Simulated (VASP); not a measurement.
# Ga3O2 (P4/mmm) in VASP: single point with PBE

Aim: the single point of Ga3O2 with PBE.

Program: VASP 6.6.1. These are calculated values, not measurements. Logs are shortened: lines on timing, memory, paths and dates and some standing lists are left out, and cuts for length are marked.

## 1. The cell of the first run

It takes space group P4/mmm (No. 123, tetragonal). The conventional cell has a = 3.618 Å, b = 3.618 Å, c = 6.633 Å, α = 90.00°, β = 90.00°, γ = 90.00°. Ga (site symmetry 4/mmm) has 4 O at 1.81 Å within 2.4 Å. Within 3.7 Å of Ga (site symmetry 4mm) lie 4 O at 2.48 Å and 10 Ga at 3.07 to 3.62 Å. O (site symmetry mmm) has 6 Ga at 1.81 to 2.48 Å and 4 O at 2.56 Å within 2.6 Å.

The cell was generated, and may not be a known phase.

## 2. Single point, PBE, collinear spin, ferromagnetic start

File INCAR:

```
SYSTEM = Ga3O2
PREC = Accurate ; ENCUT = 520
EDIFF = 1E-7 ; ISMEAR = 0
SIGMA = 0.1 ; LREAL = .FALSE.
LASPH = .TRUE. ; NELM = 150
ALGO = Normal ; ISIF = 2
LWAVE = .FALSE. ; LCHARG = .FALSE.
ISPIN = 2 ; MAGMOM = 0 0 0 1 1
LORBIT = 11 ; GGA = PE
NBANDS = 38
```

File KPOINTS:

```
Automatic mesh
0
G
  6 6 4
  0 0 0
```

File POSCAR:

```
Ga3O2
1.0
    3.6176793000      0.0000000000      0.0000000000
    0.0000000000      3.6176793000      0.0000000000
    0.0000000000      0.0000000000      6.6330169600
Ga O
3 2
Direct
    0.5000000000      0.5000000000      0.5000000000
    0.0000000000      0.0000000000      0.2436423800
    0.0000000000      0.0000000000      0.7563576200
    0.0000000000      0.5000000000      0.5000000000
    0.5000000000      0.0000000000      0.5000000000
```

Potentials or basis: VASP PAW PBE potentials, release 64 (Ga_d, O).

Launch:

```console
> cat potpaw_PBE.64/Ga_d/POTCAR potpaw_PBE.64/O/POTCAR > POTCAR
> mpirun -np 1 vasp_std > vasp.out
```

OUTCAR:

```text
SYSTEM = Ga3O2
   PREC = Accurate
   ENCUT = 520
   EDIFF = 1E-7
   ISMEAR = 0
   LREAL = .FALSE.
   LASPH = .TRUE.
   NELM = 150
   ISIF = 2
   ISPIN = 2
   LORBIT = 11
   GGA = PE

 ion  position               nearest neighbor table
   1  0.500  0.500  0.500-   4 1.81   5 1.81   5 1.81   4 1.81
   2  0.000  0.000  0.244-
   3  0.000  0.000  0.756-
   4  0.000  0.500  0.500-   1 1.81   1 1.81
   5  0.500  0.000  0.500-   1 1.81   1 1.81

  LATTYP: Found a simple tetragonal cell.
 ALAT       =     3.6176793000
 C/A-ratio  =     1.8335005427

  Lattice vectors:

 A1 = (   3.6176793000,   0.0000000000,   0.0000000000)
 A2 = (   0.0000000000,   3.6176793000,   0.0000000000)
 A3 = (   0.0000000000,   0.0000000000,   6.6330169600)

Analysis of symmetry for initial positions (statically):
=====================================================================
 Subroutine PRICEL returns:
 Original cell was already a primitive cell.

 Routine SETGRP: Setting up the symmetry group for a
 simple tetragonal supercell.

 Subroutine GETGRP returns: Found 16 space group operations
 (whereof 16 operations were pure point group operations)
 out of a pool of 16 trial point group operations.

The static configuration has the point symmetry D_4h.

Analysis of symmetry for dynamics (positions and initial velocities):
=====================================================================
 Subroutine PRICEL returns:
 Original cell was already a primitive cell.

 Routine SETGRP: Setting up the symmetry group for a
 simple tetragonal supercell.

 Subroutine GETGRP returns: Found 16 space group operations
 (whereof 16 operations were pure point group operations)
 out of a pool of 16 trial point group operations.

The dynamic configuration has the point symmetry D_4h.

Analysis of structural, dynamic, and magnetic symmetry:
=====================================================================
 Subroutine PRICEL returns:
 Original cell was already a primitive cell.

 Routine SETGRP: Setting up the symmetry group for a
 simple tetragonal supercell.

 Subroutine GETGRP returns: Found 16 space group operations
 (whereof 16 operations were pure point group operations)
 out of a pool of 16 trial point group operations.

The overall configuration has the point symmetry D_4h.

 Subroutine INISYM returns: Found 16 space group operations
 (whereof 16 operations are pure point group operations),
 and found     1 'primitive' translations

----------------------------------------------------------------------------------------

                                     Primitive cell

  volume of cell :      86.8103

  direct lattice vectors                    reciprocal lattice vectors
     3.617679300  0.000000000  0.000000000     0.276420301  0.000000000  0.000000000
     0.000000000  3.617679300  0.000000000     0.000000000  0.276420301  0.000000000
     0.000000000  0.000000000  6.633016960     0.000000000  0.000000000  0.150760959

  length of vectors
     3.617679300  3.617679300  6.633016960     0.276420301  0.276420301  0.150760959

  position of ions in fractional coordinates (direct lattice)
     0.500000000  0.500000000  0.500000000
     0.000000000  0.000000000  0.243642380
     0.000000000  0.000000000  0.756357620
     0.000000000  0.500000000  0.500000000
     0.500000000  0.000000000  0.500000000

  ion indices of the primitive-cell ions
   primitive index   ion index
                 1           1
                 2           2
                 3           3
                 4           4
                 5           5

----------------------------------------------------------------------------------------

 KPOINTS: Automatic mesh

Automatic generation of k-mesh.
 Grid dimensions read from file:
 generate k-points for:    6    6    4

 Generating k-lattice:

  Cartesian coordinates                     Fractional coordinates (reciprocal lattice)
     0.046070050  0.000000000  0.000000000     0.166666667  0.000000000  0.000000000
     0.000000000  0.046070050  0.000000000     0.000000000  0.166666667  0.000000000
     0.000000000  0.000000000  0.037690240     0.000000000  0.000000000  0.250000000

  Length of vectors
     0.046070050  0.046070050  0.037690240

  Shift w.r.t. Gamma in fractional coordinates (k-lattice)
     0.000000000  0.000000000  0.000000000

 Subroutine IBZKPT returns following result:
 ===========================================

 Found     30 irreducible k-points:

 Following reciprocal coordinates:
            Coordinates               Weight
  0.000000  0.000000  0.000000      1.000000
  0.166667  0.000000  0.000000      4.000000
  0.333333  0.000000  0.000000      4.000000
  0.500000  0.000000  0.000000      2.000000
  0.166667  0.166667  0.000000      4.000000
  0.333333  0.166667  0.000000      8.000000
[... 16 lines left out ...]
  0.333333  0.000000  0.500000      4.000000
  0.500000  0.000000  0.500000      2.000000
 [... further k-points ...]
   k-points           NKPTS =     30   k-points in BZ     NKDIM =     30   number of bands    NBANDS=     38
   number of dos      NEDOS =    301   number of ions     NIONS =      5
   total plane-waves  NPLWV =  39200
   dimension x,y,z NGX =    28 NGY =   28 NGZ =   50
   dimension x,y,z NGXF=    56 NGYF=   56 NGZF=  100
   ions per type =               3   2
   NGX,Y,Z   is equivalent  to a cutoff of  12.87, 12.87, 12.53 a.u.
   NGXF,Y,Z  is equivalent  to a cutoff of  25.73, 25.73, 25.06 a.u.
 SYSTEM =  Ga3O2
   PREC   = accura    normal or accurate (medium, high low for compatibility)
   ISTART =      0    job   : 0-new  1-cont  2-samecut
   ICHARG =      2    charge: 1-file 2-atom 10-const
   ISPIN  =      2    spin polarized calculation?
   LNONCOLLINEAR =      F non collinear calculations
   LSORBIT =      F    spin-orbit coupling
   LASPH  =      T    aspherical Exc in radial PAW
   ENCUT  =  520.0 eV  38.22 Ry    6.18 a.u.   6.73  6.73 12.33*2*pi/ulx,y,z
   NELM   =    150;   NELMIN=  2; NELMDL= -5     # of ELM steps
   EDIFF  = 0.1E-06   stopping-criterion for ELM
   LREAL  =      F    real-space projection
   EDIFFG = 0.1E-05   stopping-criterion for IOM
   NSW    =      0    number of steps for IOM
   IBRION =     -1    ionic relax: 0-MD 1-quasi-New 2-CG
   NFREE  =      0    steps in history (QN), initial steepest desc. (CG)
   ISIF   =      2    stress and relaxation
   ISYM   =      2    0-nonsym 1-usesym 2-fastsym
   POTIM  = 0.5000    time-step for ionic-motion
   TEBEG  =    0.0;   TEEND  =   0.0 temperature during run
   PSTRESS=    0.0 pullay stress
   NELECT =      51.0000    total number of electrons
   NUPDOWN=      -1.0000    fix difference up-down
   EMIN   =  10.00;   EMAX   =-10.00  energy-range for DOS
   EFERMI =   0.00;   METHOD = LEGACY
   ISMEAR =     0;   SIGMA  =   0.10  broadening in eV -4-tet -1-fermi 0-gaus
   EFERMI_NEDOS =   21; number of points for ismear=-14 and -15
   IALGO  =     38    algorithm
   IMIX   =      4    mixing-type and parameters
     AMIX     =   0.40;   BMIX     =  1.00
     AMIX_MAG =   1.60;   BMIX_MAG =  1.00
  volume/ion in A,a.u.               =      17.36       117.16
  Fermi-wavevector in a.u.,A,eV,Ry     =   1.371117  2.591035 25.578429  1.879961
  Thomas-Fermi vector in A             =   2.496842
   LORBIT       =     11    0 simple, 1 ext, 2 COOP (PROOUT), +10 PAW based schemes
   GGA     = PE    functional components
   LHFCALC =     F    Hartree Fock is set to
   AEXX    =    0.0000 exact exchange contribution
   IVDW    =     0    specifies the selected vdW correction
   LEPSILON=     F    determine dielectric tensor
   LRPA    =     F    only Hartree local field effects (RPA)
 spin polarized calculation
 Gauss-broadening in eV      SIGMA  =   0.10
  energy-cutoff  :      520.00
  volume of cell :       86.81
 maximum number of plane-waves:      2372
 NGX is ok and might be reduce to    28

 number of electron      50.9999990 magnetization       0.1905894

 Free energy of the ion-electron system (eV)
  ---------------------------------------------------
  ext. energy  EPLUGINS =         0.00000000
  ---------------------------------------------------
  free energy    TOTEN  =       -20.59892460 eV

  energy without entropy =      -20.58415910  energy(sigma->0) =      -20.59154185

 E-fermi :   4.3828     XC(G=0):  -9.7614

 val. band max:        4.3741274710   @ k =   0.3333   0.3333   0.5000
 cond. band min:       4.3891955037   @ k =   0.0000   0.0000   0.2500
 fundamental gap:      0.0150680327
 Fermi energy:         4.3828053215

 spin component 1

 k-point     1 :       0.0000    0.0000    0.0000
  band No.  band energies     occupation
      1     -17.8798      1.00000
      2     -16.2777      1.00000
      3     -11.8233      1.00000
      4     -11.8233      1.00000
      5     -11.6429      1.00000
      6     -11.5804      1.00000
[... 29 lines left out ...]
     36      13.0610      0.00000
     37      15.2893      0.00000
[... 918 lines left out ...]
     36      13.9728      0.00000
     37      13.9983      0.00000

 [... further k-points ...]

 spin component 2

 k-point     1 :       0.0000    0.0000    0.0000
  band No.  band energies     occupation
      1     -17.8621      1.00000
      2     -16.2617      1.00000
      3     -11.8153      1.00000
      4     -11.8153      1.00000
      5     -11.6259      1.00000
      6     -11.5780      1.00000
[... 29 lines left out ...]
     36      13.1627      0.00000
     37      15.3640      0.00000
[... 918 lines left out ...]
     36      14.0345      0.00000
     37      14.0925      0.00000

 [... further k-points ...]

 [bands above 37 left out]

------------------------ aborting loop because EDIFF is reached ----------------------------------------

  FORCE on cell =-STRESS in cart. coord.  units (eV):
  Direction    XX          YY          ZZ          XY          YZ          ZX
  --------------------------------------------------------------------------------------
  -------------------------------------------------------------------------------------
  Total        9.5589215      9.5589215      3.3950776      0.0000000      0.0000000     -0.0000000
  in kB      176.4201710    176.4201710     62.6598061      0.0000000      0.0000000     -0.0000000
  external PRESSURE =     138.5000494 kB  Pullay stress =       0.0000000 kB

 VOLUME and BASIS-vectors are now :
 -----------------------------------------------------------------------------
  energy-cutoff  :      520.00
  volume of cell :       86.81
      direct lattice vectors                 reciprocal lattice vectors
     3.617679300  0.000000000  0.000000000     0.276420301  0.000000000  0.000000000
     0.000000000  3.617679300  0.000000000     0.000000000  0.276420301  0.000000000
     0.000000000  0.000000000  6.633016960     0.000000000  0.000000000  0.150760959

 POSITION                                       TOTAL-FORCE (eV/Angst)
 -----------------------------------------------------------------------------------
      1.80884      1.80884      3.31651         0.000000     -0.000000      0.000000
      0.00000      0.00000      1.61608        -0.000000     -0.000000     -1.312342
      0.00000      0.00000      5.01693         0.000000      0.000000      1.312342
      0.00000      1.80884      3.31651         0.000000     -0.000000      0.000000
      1.80884      0.00000      3.31651         0.000000     -0.000000      0.000000
 -----------------------------------------------------------------------------------
    total drift:                                0.000000      0.000000      0.000000

  FREE ENERGIE OF THE ION-ELECTRON SYSTEM (eV)
  ---------------------------------------------------
  free  energy   TOTEN  =       -20.5989246031 eV

  energy  without entropy=      -20.5841591010  energy(sigma->0) =      -20.59154185

 total charge

# of ion       s       p       d       tot
------------------------------------------
    1        0.729   0.863  10.362  11.954
    2        1.174   0.297   9.954  11.425
    3        1.174   0.297   9.954  11.425
    4        1.581   3.513   0.000   5.094
    5        1.581   3.513   0.000   5.094
--------------------------------------------------
tot          6.240   8.482  30.270  44.992

 magnetization (x)

# of ion       s       p       d       tot
------------------------------------------
    1        0.005   0.014   0.002   0.021
    2        0.001   0.013   0.001   0.015
    3        0.001   0.013   0.001   0.015
    4        0.001   0.009   0.000   0.010
    5        0.001   0.009   0.000   0.010
--------------------------------------------------
tot          0.010   0.058   0.005   0.073
```

Wall time 2 min (1 thread of Intel Xeon 6975P-C (Granite Rapids), shared host); peak memory 0.3 GiB.

What came out:

| Property | Result |
| --- | --- |
| Free energy | -20.5989 eV |
| Pressure | 13.9 GPa |
| Largest force | 1.312 eV/Å |
| Net moment | 0.19 μB per cell |
| Site moments | Ga +0.02, +0.01 (each value once); O +0.01 μB |
| Valence electrons inside the program's atomic spheres | Ga 11.95, 11.43 (each value once); O 5.09 |

Forces on the atoms (eV/Å):
```
Ga   0.000  0.000  0.000
Ga   0.000  0.000 -1.312
Ga   0.000  0.000  1.312
O    0.000  0.000  0.000
O    0.000  0.000  0.000
```

Caveat: the stress differs along the axes, from 6 to 18 GPa; forces of over 1 eV/Å act on the atoms, so gaps and moduli don't describe the material at rest.
